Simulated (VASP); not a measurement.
Zr2Si: single point with PBE

Crystal: Zr2Si.

```
Zr Si
1.0
     4.76384    0.00000    0.00000
    -2.38192    4.12560    0.00000
     0.00000    0.00000    2.88950
Zr Si
2 1
Direct
  0.33333 0.66667 0.50000
  0.66667 0.33333 0.50000
  0.00000 0.00000 0.00000
```

```yaml
Program: VASP 6.6.1
Task: single point
Functional: PBE
Potentials_or_basis: VASP PAW PBE potentials, release 64 (Zr_sv, Si)
Cutoff: 500 eV
k_mesh: 12 × 12 × 16, shifted
Occupations: gaussian, width 0.1 eV
Spin: no spin polarisation
```

```yaml
Pressure: 0.1 GPa
Band_gap_on_the_k_mesh: zero (bands 14 and 15 overlap by 1.17 eV)
```

Stress tensor (GPa, compression positive):
```
0.00 0.00 0.00
0.00 0.00 0.00
0.00 0.00 0.17
```

Levels at points of the mesh, in eV from the Fermi level:
```csv
k point,band 10,band 11,band 12,band 13,band 14,band 15,band 16,band 17,band 18,band 19
"(0.04, 0.04, 0.03)",-3.57,-3.36,-2.37,-0.48,0.54,0.54,1.49,2.71,2.75,4.63
```

Wall time 57 min on 1 thread of Intel Xeon 8259CL, on a shared host, peak memory 3 GiB.
